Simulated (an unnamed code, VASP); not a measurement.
Two plane-wave programs on W

```
W
1.0
     0.00000   -1.98627   -1.98627
     0.00000    1.98627   -1.98627
     3.97254    0.00000    0.00000
W
2
Direct
  0.52034 0.47966 0.49658
  0.97966 0.02034 0.00342
```

Change from the starting cell: mode 4 frozen in at -0.081 Å and mode 6 at -0.014 Å (largest displacements).

Alike in both runs: task single point; functional LDA; k mesh 16 × 16 × 12; occupations gaussian, width 0.15 eV; no spin polarisation.

```csv
,VASP,unnamed code
version,VASP 6.6.1,unnamed code
potentials or method,"VASP PAW LDA potentials, release 64 (W_sv)","scalar-relativistic, plane waves, PAW"
plane-wave cutoff (eV),520,420
valence electrons in the cell,28,28
```

```tsv
	VASP	unnamed code	unnamed code less VASP
gap on the k mesh at the Fermi level (eV)	none	none	-
pressure (GPa)	3.5	1.6	-1.89
traceless stress, the component that is largest in VASP (GPa)	-2.39	-2.40	-0.008
rms of the force components (eV/Å)	0.426	0.414	-0.0120
```

LDA's correlation is that of Perdew and Zunger in VASP and of Perdew and Wang (1992) in the unnamed code. Atom by atom the forces differ by 0.012 eV/Å (rms over components). A gap of «none» marks a metal or a gap that the smearing closes.

Spin-orbit coupling is off throughout.

Cost of the runs:

|  | VASP | unnamed code |
| --- | --- | --- |
| wall time | not given | 5.6 s |
| run on | 1 core | 2 threads |
| processor | AMD EPYC 7R13 | Intel Xeon 6975P-C (Granite Rapids) |
| launch command | `mpirun -np 1 vasp_std > vasp.out` | `dft run input.yaml --threads 2 --pin off --max-ram 4096MiB --backend cpu --events-out ev --progress --plain --runs-dir out` |

Each time is that of a single run on a host shared with other jobs, which can slow it. A run may also have computed things that aren't shown. The unnamed code was a development build.
